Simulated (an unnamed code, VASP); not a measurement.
**Two plane-wave programs on Si**

File POSCAR:

```
Si
1.0
    4.0329197316      0.0000000000      0.0000000000
   -2.0164598658      3.3187105084      0.0000000000
    0.0000000000      0.0000000000      6.3412386841
Si
4
Direct
    0.3311227513      0.6622455027      0.0615526680
    0.6688772487      0.3377544973      0.5615526680
    0.3311227513      0.6622455027      0.4384473320
    0.6688772487      0.3377544973      0.9384473320
```

The input INCAR.step1:

```
PREC = Accurate
ENCUT = 520
ISMEAR = -1
SIGMA = 0.02
LREAL = F
LASPH = T
NELM = 80
NBANDS = 16
GGA = PE
ALGO = Normal
EDIFF = 1E-4
LWAVE = T
LCHARG = F
```

File INCAR.step2:

```
PREC = Accurate
ENCUT = 520
EDIFF = 1E-6
ISMEAR = -1
SIGMA = 0.02
LREAL = F
LASPH = T
NELM = 80
ALGO = Normal
ISIF = 2
LWAVE = F
LCHARG = F
METAGGA = R2SCAN
LMIXTAU = T
NBANDS = 16
ISTART = 1
```

The input KPOINTS:

```
regular mesh
0
Gamma
  12 12 4
```

Input for the unnamed code:

```yaml
crystal:
  lattice:
    - [4.0329197316, 0.0, 0.0]
    - [-2.0164598658, 3.3187105084, 0.0]
    - [0.0, 0.0, 6.3412386841]
  atoms:
    - { symbol: Si, position: [0.3311227513, 0.6622455027, 0.061552668] }
    - { symbol: Si, position: [0.6688772487, 0.3377544973, 0.561552668] }
    - { symbol: Si, position: [0.3311227513, 0.6622455027, 0.438447332] }
    - { symbol: Si, position: [0.6688772487, 0.3377544973, 0.938447332] }
kpoints:
  mp_grid: { grid: [12, 12, 4] }
  band_path:
    path:
      - [0.0, 0.0, 0.0]
      - [0.5, 0.0, 0.0]
      - [0.3333333333, 0.3333333333, 0.0]
      - [0.0, 0.0, 0.5]
      - [0.5, 0.0, 0.5]
      - [0.3333333333, 0.3333333333, 0.5]
      - [0.0, 0.5, 0.0]
    npoints: 1
hamiltonian:
  xc: r2scan
scf:
  occupations: { method: fermi_dirac, width: 0.02 }
  n_extra_bands: 5
output:
  forces: true
  stress: true
  eigenvalues: true
```

Change from the starting cell: uniaxial_x strain +5.2%.

Alike in both runs: task single point; functional r2SCAN; k mesh 12 × 12 × 4; occupations fermi-dirac, width 0.02 eV; no spin polarisation.

|  | VASP | unnamed code |
| --- | --- | --- |
| version | VASP 6.6.1 | unnamed code |
| potentials or method | VASP PAW PBE potentials, release 64 (Si) | plane waves, PAW |
| plane-wave cutoff (eV) | 520 | 500 |
| valence electrons in the cell | 16 | 16 |

|  | VASP | unnamed code | unnamed code less VASP |
| --- | --- | --- | --- |
| pressure (GPa) | -4.6 | -4.4 | +0.21 |
| traceless stress, the component that is largest in VASP (GPa) | -4.79 | -4.76 | +0.030 |

VASP's potentials were made for PBE, not for r2SCAN. The functional is the same, so the differences come from potentials, cutoffs and numerics.

Time and hardware:

|  | unnamed code | VASP |
| --- | --- | --- |
| wall time | 7.3 s | not given |
| run on | 4 threads | 1 core |
| processor | Arm Neoverse V1 | Intel Xeon 8259CL |
| launch command | `dft run input.yaml --threads 4 --pin off --max-ram 4608MiB --backend cpu --events-out ev --progress --plain --runs-dir out` | `mpirun -np 1 vasp_std > vasp.out` |

Each run was timed once on a host shared with other jobs, which can slow it. A time includes anything else that the run computed. The unnamed code was a development build. These times show the scale of the cost.
